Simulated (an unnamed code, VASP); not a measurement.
# C: VASP beside the unnamed code

```
C
1.0
     3.23880    0.00000    0.00000
    -1.61940    2.80488    0.00000
     0.00000    0.00000    3.67453
C
3
Direct
  0.22540 0.00000 0.33333
  0.00000 0.22540 0.66667
  0.77460 0.77460 0.00000
```

Alike in both runs: task relaxation of cell and atoms; functional PBE; k mesh 6 × 6 × 6; occupations gaussian, width 0.1 eV; no spin polarisation.

|  | VASP | unnamed code |
| --- | --- | --- |
| version | VASP 6.6.1 | unnamed code |
| potentials or method | VASP PAW PBE potentials, release 64 (C), cutoff 600 eV | scalar-relativistic, plane waves, PAW |
| valence electrons in the cell | 12 | 12 |

```csv
,VASP,unnamed code,unnamed code less VASP
relaxed volume (Å³/atom),17.29,18.62,+1.324
relaxed cell length with the largest relative difference (Å),3.949,4.096,+0.1470
```

The k mesh is coarse, so the values compare programs but aren't converged. Noted on VASP's run: the volume moved by over 15 %.
